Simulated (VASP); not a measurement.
## WSe2: single point with PBEsol+D4

WSe2, a slab with vacuum:

```
Se W
1.0
     3.24991    0.00000    0.00000
    -1.62496    2.81451    0.00000
     0.00000    0.00000   27.96509
Se W
2 1
Direct
  0.66667 0.33333 0.62343
  0.66667 0.33333 0.74393
  0.00000 0.00000 0.68390
```

```json
{
 "Program": "VASP 6.6.1",
 "Task": "single point",
 "Functional": "PBEsol",
 "Dispersion": "D4",
 "Potentials or basis": "VASP PAW PBE potentials, release 64 (Se, W_sv)",
 "Cutoff": "400 eV",
 "k mesh": "18 × 18 × 1",
 "Occupations": "gaussian, width 0.04 eV",
 "Spin": "no spin polarisation",
 "Dipole correction": "yes",
 "Further INCAR settings": "ALGO = Normal; EDIFF = 1e-06; NBANDS = 20; NELMDL = -8"
}
```

* Largest force: 0.184 eV/Å
* Band gap on the k mesh: 1.64 eV (least direct gap 1.79 eV)
* Dispersion energy per atom: -0.194 eV

Forces on the atoms (eV/Å):
```
Se   0.000  0.000  0.156
Se   0.000  0.000  0.028
W    0.000  0.000 -0.184
```

Levels at points of the mesh, in eV from the valence-band top:
| k point | band 10 | band 11 | band 12 | band 13 | band 14 | band 15 | band 16 | band 17 |
| --- | --- | --- | --- | --- | --- | --- | --- | --- |
| (0.00, 0.00, 0.00) | -2.28 | -1.10 | -1.10 | -0.51 | 3.11 | 3.11 | 3.29 | 3.29 |
| (0.50, 0.00, 0.00) | -2.97 | -2.26 | -1.05 | -0.78 | 2.62 | 2.88 | 3.75 | 4.51 |

It took 5.2 min on 1 thread of Intel(R) Xeon(R) Processor (Emerald Rapids), with other jobs on the host, peak memory 0.39 GiB.

Caveat: the PAW data sets were made with another functional, which shifts forces and pressure a little; spin-orbit coupling is left out, which moves the levels of the heavy elements.
